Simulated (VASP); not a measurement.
# LiCl (Imm2) in VASP: single point with HSE06

Aim: the single point of LiCl with HSE06.

Everything below comes from runs of VASP 6.6.1. Logs are shortened: lines on timing, memory, paths and dates and some standing lists are left out, and cuts for length are marked.

### Step 1. The cell of the first run

Symmetry: Imm2, No. 44, orthorhombic system. The conventional cell has a = 3.842 Å, b = 3.888 Å, c = 5.466 Å, α = 90.00°, β = 90.00°, γ = 90.00°. Li (site symmetry mm2) has 4 Cl at 2.36 to 2.37 Å within 3.1 Å. Within 3.1 Å of Cl (site symmetry mm2) lie 4 Li at 2.36 to 2.37 Å.

### Step 2. Single point, HSE06 (shear xy strain -1.2%)

Contents of POSCAR:

```
LiCl
1.0
   -0.0161249509      2.7330425217      2.7330425217
    2.7330425217     -0.0161249509      2.7330425217
    2.7169175708      2.7169175708      0.0000000000
Li Cl
1 1
Direct
   -0.0011255203     -0.0011255203      0.0011255203
    0.2511255203      0.2511255203      0.2488744797
```

Contents of INCAR.step1:

```
SYSTEM = LiCl
PREC = Accurate
ENCUT = 520
EDIFF = 1E-5
ISMEAR = 0
SIGMA = 0.01
LREAL = .FALSE.
LASPH = .TRUE.
NELM = 80
ALGO = Normal
ISIF = 2
LWAVE = .TRUE.
GGA = PE
NBANDS = 12
```

Contents of INCAR.step2:

```
SYSTEM = LiCl
PREC = Accurate
ENCUT = 520
EDIFF = 1E-7
ISMEAR = 0
SIGMA = 0.01
LREAL = .FALSE.
LASPH = .TRUE.
NELM = 80
ALGO = Normal
ISIF = 2
LWAVE = .FALSE.
LCHARG = .TRUE.
GGA = PE
LHFCALC = .TRUE.
HFSCREEN = 0.2079
PRECFOCK = Normal
LELF = .TRUE.
LVHAR = .TRUE.
ISTART = 1
NBANDS = 12
```

Contents of KPOINTS:

```
regular mesh
0
G
  6 6 6
  0 0 0
```

Potentials or basis: VASP PAW PBE potentials, release 64 (Li_sv, Cl).

Run with:

```console
$ cat potpaw_PBE.64/Li_sv/POTCAR potpaw_PBE.64/Cl/POTCAR > POTCAR
$ cp INCAR.step1 INCAR
$ mpirun -np 1 vasp_std > vasp.out
$ cp INCAR.step2 INCAR
$ mpirun -np 1 vasp_std > vasp.out
```

OUTCAR:

```text
SYSTEM = LiCl
   PREC = Accurate
   ENCUT = 520
   EDIFF = 1E-7
   ISMEAR = 0
   LREAL = .FALSE.
   LASPH = .TRUE.
   NELM = 80
   ISIF = 2
   GGA = PE
   LHFCALC = .TRUE.
   HFSCREEN = 0.2079
   PRECFOCK = Normal
   ISTART = 1

 ion  position               nearest neighbor table
   1  0.999  0.999  0.001-   2 2.36   2 2.36   2 2.37   2 2.37
   2  0.251  0.251  0.249-   1 2.36   1 2.36   1 2.37   1 2.37

  LATTYP: Found a body centered orthorhombic cell.
 ALAT       =     3.8423016765
 B/A-ratio  =     1.0118700332
 C/A-ratio  =     1.4226069434

  Lattice vectors:

 A1 = (   0.0161249509,  -2.7330425217,  -2.7330425217)
 A2 = (  -0.0161249509,   2.7330425217,  -2.7330425217)
 A3 = (   2.7330425217,  -0.0161249509,   2.7330425217)

Analysis of symmetry for initial positions (statically):
=====================================================================
 Subroutine PRICEL returns:
 Original cell was already a primitive cell.

 Routine SETGRP: Setting up the symmetry group for a
 body centered orthorhombic supercell.

 Subroutine GETGRP returns: Found  4 space group operations
 (whereof  4 operations were pure point group operations)
 out of a pool of  8 trial point group operations.

The static configuration has the point symmetry C_2v.

Analysis of symmetry for dynamics (positions and initial velocities):
=====================================================================
 Subroutine PRICEL returns:
 Original cell was already a primitive cell.

 Routine SETGRP: Setting up the symmetry group for a
 body centered orthorhombic supercell.

 Subroutine GETGRP returns: Found  4 space group operations
 (whereof  4 operations were pure point group operations)
 out of a pool of  8 trial point group operations.

The dynamic configuration has the point symmetry C_2v.

 Subroutine INISYM returns: Found  4 space group operations
 (whereof  4 operations are pure point group operations),
 and found     1 'primitive' translations

----------------------------------------------------------------------------------------

                                     Primitive cell

  volume of cell :      40.8276

  direct lattice vectors                    reciprocal lattice vectors
    -0.016124951  2.733042522  2.733042522    -0.181873242  0.181873242  0.182946294
     2.733042522 -0.016124951  2.733042522     0.181873242 -0.181873242  0.182946294
     2.716917571  2.716917571  0.000000000     0.184032083  0.184032083 -0.182946294

  length of vectors
     3.865139437  3.865139437  3.842301676     0.315634438  0.315634438  0.318127273

  position of ions in fractional coordinates (direct lattice)
     0.998874480  0.998874480  0.001125520
     0.251125520  0.251125520  0.248874480

  ion indices of the primitive-cell ions
   primitive index   ion index
                 1           1
                 2           2

----------------------------------------------------------------------------------------

 KPOINTS: regular mesh

Automatic generation of k-mesh.
 Grid dimensions read from file:
 generate k-points for:    6    6    6

 Generating k-lattice:

  Cartesian coordinates                     Fractional coordinates (reciprocal lattice)
    -0.030312207  0.030312207  0.030491049     0.166666667  0.000000000  0.000000000
     0.030312207 -0.030312207  0.030491049     0.000000000  0.166666667  0.000000000
     0.030672014  0.030672014 -0.030491049     0.000000000  0.000000000  0.166666667

  Length of vectors
     0.052605740  0.052605740  0.053021212

  Shift w.r.t. Gamma in fractional coordinates (k-lattice)
     0.000000000  0.000000000  0.000000000

 Subroutine IBZKPT returns following result:
 ===========================================

 Found     46 irreducible k-points:

 Following reciprocal coordinates:
            Coordinates               Weight
  0.000000  0.000000  0.000000      1.000000
  0.166667  0.000000  0.000000      4.000000
  0.333333 -0.000000  0.000000      4.000000
  0.500000  0.000000  0.000000      2.000000
  0.166667  0.166667  0.000000      2.000000
  0.333333  0.166667  0.000000      4.000000
[... 16 lines left out ...]
 -0.166667  0.333333  0.166667      4.000000
  0.500000  0.500000  0.166667      4.000000
 [... further k-points ...]
   k-points           NKPTS =     46   k-points in BZ     NKDIM =    216   number of bands    NBANDS=     12
   number of dos      NEDOS =    301   number of ions     NIONS =      2
   total plane-waves  NPLWV =  27000
   dimension x,y,z NGX =    30 NGY =   30 NGZ =   30
   dimension x,y,z NGXF=    60 NGYF=   60 NGZF=   60
   ions per type =               1   1
   NGX,Y,Z   is equivalent  to a cutoff of  12.90, 12.90, 12.98 a.u.
   NGXF,Y,Z  is equivalent  to a cutoff of  25.81, 25.81, 25.96 a.u.
 SYSTEM =  LiCl
   PREC   = accura    normal or accurate (medium, high low for compatibility)
   ISTART =      1    job   : 0-new  1-cont  2-samecut
   ICHARG =      0    charge: 1-file 2-atom 10-const
   ISPIN  =      1    spin polarized calculation?
   LNONCOLLINEAR =      F non collinear calculations
   LSORBIT =      F    spin-orbit coupling
   LASPH  =      T    aspherical Exc in radial PAW
   ENCUT  =  520.0 eV  38.22 Ry    6.18 a.u.   7.19  7.19  7.14*2*pi/ulx,y,z
   NELM   =     80;   NELMIN=  2; NELMDL=  0     # of ELM steps
   EDIFF  = 0.1E-06   stopping-criterion for ELM
   LREAL  =      F    real-space projection
   EDIFFG = 0.1E-05   stopping-criterion for IOM
   NSW    =      0    number of steps for IOM
   IBRION =     -1    ionic relax: 0-MD 1-quasi-New 2-CG
   NFREE  =      0    steps in history (QN), initial steepest desc. (CG)
   ISIF   =      2    stress and relaxation
   ISYM   =      3    0-nonsym 1-usesym 2-fastsym
   POTIM  = 0.5000    time-step for ionic-motion
   TEBEG  =    0.0;   TEEND  =   0.0 temperature during run
   PSTRESS=    0.0 pullay stress
   NELECT =      10.0000    total number of electrons
   NUPDOWN=      -1.0000    fix difference up-down
   EMIN   =  10.00;   EMAX   =-10.00  energy-range for DOS
   EFERMI =   0.00;   METHOD = LEGACY
   ISMEAR =     0;   SIGMA  =   0.01  broadening in eV -4-tet -1-fermi 0-gaus
   EFERMI_NEDOS =   21; number of points for ismear=-14 and -15
   IALGO  =     38    algorithm
   IMIX   =      1    mixing-type and parameters
     AMIX     =   0.40;   BMIX     =  1.00
     AMIX_MAG =   1.60;   BMIX_MAG =  1.00
  volume/ion in A,a.u.               =      20.41       137.76
  Fermi-wavevector in a.u.,A,eV,Ry     =   1.024291  1.935630 14.274861  1.049173
  Thomas-Fermi vector in A             =   2.158071
   LORBIT       =      0    0 simple, 1 ext, 2 COOP (PROOUT), +10 PAW based schemes
   GGA     = PE    functional components
   LHFCALC =     T    Hartree Fock is set to
   PRECFOCK=normal    Normal, Fast or Accurate (Low or Medium for compatibility)
   ENCUT4O =  -1.0   cutoff for four orbital integrals eV
   NKREDX  =     1    reduce k-point grid by
   NKREDY  =     1    reduce k-point grid by
   NKREDZ  =     1    reduce k-point grid by
   AEXX    =    0.2500 exact exchange contribution
   HFSCREEN=    0.2079 screening length (either q_TF or 0.3 A-1)
   HFSCREENC=   0.2079 screening length for correlation (either q_TF or 0.3 A-1)
   ENCUTFOCK=  -1.0 apply spherical cutoff to Coloumb kernel
   IVDW    =     0    specifies the selected vdW correction
   LEPSILON=     F    determine dielectric tensor
   LRPA    =     F    only Hartree local field effects (RPA)
 non-spin polarized calculation
 Gauss-broadening in eV      SIGMA  =   0.01
  energy-cutoff  :      520.00
  volume of cell :       40.83
 maximum number of plane-waves:      1115
 NGX is ok and might be reduce to    30

 number of electron      10.0000001 magnetization

 Free energy of the ion-electron system (eV)
  ---------------------------------------------------
  ext. energy  EPLUGINS =         0.00000000
  ---------------------------------------------------
  free energy    TOTEN  =        -8.49347503 eV

  energy without entropy =       -8.49347503  energy(sigma->0) =       -8.49347503

 E-fermi :  -1.9544     XC(G=0):  -6.4654

 val. band max:       -2.1115310670   @ k =   0.0000   0.0000   0.0000
 cond. band min:       5.2477535159   @ k =   0.0000   0.0000   0.0000
 fundamental gap:      7.3592845829
 Fermi energy:        -1.9543778407

 k-point     1 :       0.0000    0.0000    0.0000
  band No.  band energies     occupation
      1     -47.6817      2.00000
      2     -16.0738      2.00000
      3      -2.1610      2.00000
      4      -2.1369      2.00000
      5      -2.1115      2.00000
      6       5.2478      0.00000
      7       9.5174      0.00000
      8       9.5906      0.00000
      9       9.6630      0.00000
     10      14.0964      0.00000
     11      14.0983      0.00000
     12      17.1146      0.00000

 k-point     2 :       0.1667    0.0000    0.0000
  band No.  band energies     occupation
      1     -47.6813      2.00000
      2     -15.9977      2.00000
      3      -2.7909      2.00000
      4      -2.2242      2.00000
      5      -2.1941      2.00000
      6       5.9460      0.00000
      7       9.7128      0.00000
      8       9.8530      0.00000
      9       9.9361      0.00000
     10      13.3300      0.00000
     11      13.3774      0.00000
     12      15.8071      0.00000

 k-point     3 :       0.3333   -0.0000    0.0000
  band No.  band energies     occupation
      1     -47.6804      2.00000
      2     -15.8373      2.00000
      3      -3.8487      2.00000
      4      -2.3739      2.00000
      5      -2.3497      2.00000
      6       7.1418      0.00000
      7       9.9107      0.00000
      8       9.9643      0.00000
      9       9.9679      0.00000
     10      13.8954      0.00000
     11      14.0122      0.00000
     12      15.5960      0.00000
[... 286 lines left out ...]
 k-point    23 :      -0.1667    0.3333    0.1667
  band No.  band energies     occupation
      1     -47.6798      2.00000
      2     -15.7296      2.00000
      3      -3.7528      2.00000
      4      -3.0667      2.00000
      5      -2.6801      2.00000
      6       7.3468      0.00000
      7       9.2556      0.00000
      8      10.3907      0.00000
      9      11.6764      0.00000
     10      12.7096      0.00000
     11      15.7190      0.00000
     12      16.6228      0.00000

 k-point    24 :       0.5000    0.5000    0.1667
  band No.  band energies     occupation
      1     -47.6795      2.00000
      2     -15.6687      2.00000
      3      -3.8185      2.00000
      4      -3.1333      2.00000
      5      -2.9359      2.00000
      6       6.4790      0.00000
      7       9.3594      0.00000
      8      11.6077      0.00000
      9      12.1841      0.00000
     10      13.2857      0.00000
     11      16.1035      0.00000
     12      16.6439      0.00000

 [... further k-points ...]

------------------------ aborting loop because EDIFF is reached ----------------------------------------

  FORCE on cell =-STRESS in cart. coord.  units (eV):
  Direction    XX          YY          ZZ          XY          YZ          ZX
  --------------------------------------------------------------------------------------
  -------------------------------------------------------------------------------------
  Total        0.0390999      0.0390999      0.0382657      0.0423107      0.0000000      0.0000000
  in kB        1.5343755      1.5343755      1.5016424      1.6603770      0.0000000      0.0000000
  external PRESSURE =       1.5234645 kB  Pullay stress =       0.0000000 kB

 VOLUME and BASIS-vectors are now :
 -----------------------------------------------------------------------------
  energy-cutoff  :      520.00
  volume of cell :       40.83
      direct lattice vectors                 reciprocal lattice vectors
    -0.016124951  2.733042522  2.733042522    -0.181873242  0.181873242  0.182946294
     2.733042522 -0.016124951  2.733042522     0.181873242 -0.181873242  0.182946294
     2.716917571  2.716917571  0.000000000     0.184032083  0.184032083 -0.182946294

 POSITION                                       TOTAL-FORCE (eV/Angst)
 -----------------------------------------------------------------------------------
      2.71692      2.71692      5.45993        -0.000000     -0.000000      0.000615
      1.35846      1.35846      1.37267         0.000000      0.000000     -0.000615
 -----------------------------------------------------------------------------------
    total drift:                                0.000001      0.000001     -0.000130

  FREE ENERGIE OF THE ION-ELECTRON SYSTEM (eV)
  ---------------------------------------------------
  free  energy   TOTEN  =        -8.4934750344 eV

  energy  without entropy=       -8.4934750344  energy(sigma->0) =       -8.49347503
```

It took 1.6 h on 1 thread of Intel Xeon 8259CL, shared host; peak memory 0.26 GiB.

What came out:

- Free energy: -8.4935 eV
- Band gap on the k mesh: 7.36 eV

Caveat: the cell differs from its parent crystal (shear xy strain -1.2%); the cutoff is under 1.25 times the usual one of these potentials, so pressure, stress and relaxed cells hold a basis-set (Pulay) error; the structure was generated, so it needn't be the stable form of LiCl; the PAW data sets were made with another functional, which shifts forces and pressure a little.
